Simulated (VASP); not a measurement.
The system is ScAl2N3.

```
Sc Al N
1.0
     2.68185    1.54837    3.31006
    -2.68185    1.54837    3.31006
     0.00000   -3.09673    3.31006
Sc Al N
1 2 3
Direct
  0.00000 0.00000 0.00000
  0.73417 0.73417 0.73417
  0.26583 0.26583 0.26583
  0.00000 0.00000 0.50000
  0.50000 0.00000 0.00000
  0.00000 0.50000 0.00000
```

The cell was generated, and may not be a known phase.

```yaml
Program: VASP 6.6.1
Task: relaxation of cell and atoms
Functional: PBE
Potentials_or_basis: VASP PAW PBE potentials, release 64 (Sc_sv, Al, N)
Cutoff: 600 eV
k_mesh: 3 × 3 × 3
Occupations: gaussian, width 0.15 eV
Spin: no spin polarisation
```

At the start: pressure 3.7 GPa; volume 13.74 Å³/atom.

Task: Where does the relaxation end?

Result: Over 8 steps the energy falls by 94.8 meV/atom and the volume is 14.51 Å³/atom (+5.6 %); space group R-3m (No. 166, to 0.1 Å) before and after.

The path:
```
step  energy change (eV)  largest force (eV/Å)  pressure (GPa)  volume (Å³)
   1              0.0000                1.1277            3.69        82.47
   2             -0.5118                0.4556            0.94        85.94
   3             -0.5598                0.0044            1.21        85.29
   4             -0.5601                0.0357            1.24        85.23
   5             -0.5629                0.2800           -0.74        86.54
   6             -0.5637                0.2004           -0.10        86.11
   7             -0.5667                0.1232           -0.09        86.44
   8             -0.5689                0.0262           -0.05        87.08
```

Final structure:
```yaml
crystal:
  lattice:
    - [2.80723, 1.62076, 3.18984]
    - [-2.80723, 1.62076, 3.18984]
    - [0.00000, -3.24151, 3.18984]
  atoms:
    - { symbol: Sc, position: [0.00000, 0.00000, 0.00000] }
    - { symbol: Al, position: [0.74130, 0.74130, 0.74130] }
    - { symbol: Al, position: [0.25870, 0.25870, 0.25870] }
    - { symbol: N, position: [0.00000, 0.00000, 0.50000] }
    - { symbol: N, position: [0.50000, 0.00000, 0.00000] }
    - { symbol: N, position: [0.00000, 0.50000, 0.00000] }
```

Caveat: the k points lie up to 0.48 Å⁻¹ apart in the final cell, too coarse for converged energies and pressures of a metal.

Timing: the PBE cell relaxation behind this (6 atoms in its input) took 80 s (wall time) on one MPI rank of Intel Xeon 8481C. Launch command: `mpirun -np 1 vasp_std > vasp.out`. The host was shared with other jobs.
